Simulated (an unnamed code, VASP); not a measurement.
**One calculation of KBr, two programs**

```
K Br
1.0
     0.00000    3.32752    3.32752
     3.32752    0.00000    3.32752
     3.32752    3.32752    0.00000
K Br
1 1
Direct
  0.00000 0.00000 0.00000
  0.50000 0.50000 0.50000
```

Alike in both runs: task single point; functional HSE06; k mesh 4 × 4 × 4; occupations fermi-dirac, width 0.05 eV; no spin polarisation.

|  | VASP | unnamed code |
| --- | --- | --- |
| version | VASP 6.6.1 | unnamed-code development build |
| potentials or method | VASP PAW PBE potentials, release 64 (K_sv, Br), cutoff 520 eV | plane waves, all-electron PAW datasets generated for the crystal |

```csv
,VASP,unnamed code,unnamed code less VASP
gap on the k mesh at the Fermi level (eV),5.53,5.53,+0.004
```

The unnamed code ran all-electron here, and VASP with PAW potentials.
